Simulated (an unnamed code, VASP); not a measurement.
# AlCo3: VASP beside the unnamed code

The input INCAR:

```
SYSTEM = AlCo3
PREC = Accurate ; ENCUT = 600
EDIFF = 1E-6 ; ISMEAR = -1
SIGMA = 0.05 ; LREAL = .FALSE.
LASPH = .TRUE. ; NELM = 200
ALGO = Normal ; ISIF = 2
LWAVE = .FALSE. ; LCHARG = .FALSE.
ISPIN = 2 ; MAGMOM = 2 2 2 0
LORBIT = 11 ; LMAXMIX = 4
GGA = PS ; NBANDS = 39
GGA_COMPAT = .FALSE.
```

The input KPOINTS:

```
Automatic mesh
0
G
  8 8 8
  0 0 0
```

The input POSCAR:

```
AlCo3
1.0
    3.5749480000      0.0000000000      0.0000000000
    0.0000000000      3.5749480000      0.0000000000
    0.0000000000      0.0000000000      3.5749480000
Co Al
3 1
Direct
    0.0000000000      0.5000000000      0.5000000000
    0.5000000000      0.0000000000      0.5000000000
    0.5000000000      0.5000000000      0.0000000000
    0.0000000000      0.0000000000      0.0000000000
```

The input input.yaml:

```yaml
crystal:
  lattice:
    - [3.574948, 0.0, 0.0]
    - [0.0, 3.574948, 0.0]
    - [0.0, 0.0, 3.574948]
  atoms:
    - { symbol: Co, position: [0.0, 0.5, 0.5], spin: 2.0 }
    - { symbol: Co, position: [0.5, 0.0, 0.5], spin: 2.0 }
    - { symbol: Co, position: [0.5, 0.5, 0.0], spin: 2.0 }
    - { symbol: Al, position: [0.0, 0.0, 0.0] }
hamiltonian:
  xc: pbesol
  pseudopotentials: { kind: paw }
magnetization:
  spin_polarized: true
kpoints:
  mp_grid: { grid: [8, 8, 8] }
scf:
  occupations: { method: fermi_dirac, width: 0.05 }
output:
  forces: true
  stress: true
  eigenvalues: true
  write_density: true
  write_potential: true
  elf: true
  volumetric_format: npy
```

Alike in both runs: task single point; functional PBEsol; k mesh 8 × 8 × 8; occupations fermi-dirac, width 0.05 eV; collinear spin.

|  | VASP | unnamed code |
| --- | --- | --- |
| version | VASP 6.6.1 | unnamed code |
| potentials or method | VASP PAW PBE potentials, release 64 (Co_sv, Al) | unnamed-code PAW |
| plane-wave cutoff (eV) | 600 | 420 |
| valence electrons in the cell | 54 | 54 |

VASP gave:

| Quantity | Value |
| --- | --- |
| gap on the k mesh at the Fermi level (eV) | none |
| pressure (GPa) | -9.8 |
| net moment per atom (μB) | 0.96 |
| size of the moment on the site where the two differ most (μB) | 1.32 |

Q: What did the unnamed code give for the same quantities?

A: gap on the k mesh at the Fermi level (eV): none; pressure (GPa): -7.4; net moment per atom (μB): 0.96; size of the moment on the site where the two differ most (μB): 1.34.

VASP's potentials were made for PBE, not for PBEsol. Site moments also hang on the region over which each program counts them. A gap of «none» marks a metal or a gap that the smearing closes.

How long it took:

- unnamed code: 7.2 s of wall time on 1 thread of an Intel Xeon at 2.3 GHz, started by `dft run input.yaml --threads 1 --pin off --max-ram 3584MiB --backend cpu --events-out ev --progress --plain --runs-dir out`.

Each run was timed once on a host shared with other jobs, which can slow it. A time includes anything else that the run computed. The unnamed code was a development build.
